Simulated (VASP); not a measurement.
Wanted: the native input for a VASP 6.6.1 run.

```yaml
Task: single point
Functional: PBEsol
Dispersion: D4
Potentials_or_basis: VASP PAW PBE potentials, release 64 (Co, C)
Cutoff: 520 eV
k_mesh: 15 × 15 × 1
Occupations: methfessel-paxton, width 0.1 eV
Spin: collinear spin, ferromagnetic start
Starting_moments: "[1.94, 1.89, 1.84, 1.83, 1.82, 1.7, 0.0, 0.0] μB"
Dipole_correction: yes
Further_INCAR_settings: ALGO = Normal; EDIFF = 1e-06; NBANDS = 45; NELMDL = -8
```

The structure of Co3C (an interface model) lies in POSCAR:

```
Co3C
1.0
    2.4568680508      0.0000000000      0.0000000000
   -1.2284340254      2.1277101457      0.0000000000
    0.0000000000      0.0000000000     26.7636446248
Co C
6 2
Direct
    0.6666666667      0.3333333333      0.2615488323
    0.3333333333      0.6666666667      0.3333554145
    0.6666666667      0.3333333333      0.4080494316
    0.3333333333      0.6666666667      0.4811353693
    0.6666666667      0.3333333333      0.5547912525
    0.3333333333      0.6666666667      0.6264628848
    1.0000000000      0.0000000000      0.7043604395
    0.3333333333      0.6666666667      0.7048791512
```

The input as run:

INCAR

```
SYSTEM = Co3C
PREC = Accurate
ENCUT = 520
EDIFF = 1E-6
ISMEAR = 1
SIGMA = 0.1
LREAL = .FALSE.
LASPH = .TRUE.
NELM = 200
ALGO = Normal
ISIF = 2
LWAVE = .FALSE.
LCHARG = .FALSE.
ISPIN = 2
MAGMOM = 1.94 1.89 1.84 1.83 1.82 1.7 0 0
LORBIT = 11
LMAXMIX = 4
LDIPOL = .TRUE.
IDIPOL = 3
DIPOL = 0.5 0.5 0.509
GGA = PS
IVDW = 13
NBANDS = 45
GGA_COMPAT = .FALSE.
NELMDL = -8
```

KPOINTS

```
regular mesh
0
G
  15 15 1
  0 0 0
```

Potentials or basis: VASP PAW PBE potentials, release 64 (Co, C).

Run with:

```bash
$ cat potpaw_PBE.64/Co/POTCAR potpaw_PBE.64/C/POTCAR > POTCAR
$ mpirun -np 1 vasp_std > vasp.out
```

It gave:

The largest force is 0.033 eV/Å and the net moment is 9.45 μB per cell. The site moments are Co +1.70, +1.62, +1.57, +1.54, +1.49 (each value once); C +0.04, -0.04 μB and the valence electrons inside the program's atomic spheres are Co 8.21, 8.38, 8.37, 8.39, 8.40 (each value once); C 2.65, 2.69. The dispersion energy per atom is -0.189 eV.

Caveat: the PAW data sets were made with another functional, which shifts forces and pressure a little.

It took 39 min on 1 thread of Intel Xeon 8259CL, on a shared host, peak memory 0.45 GiB.
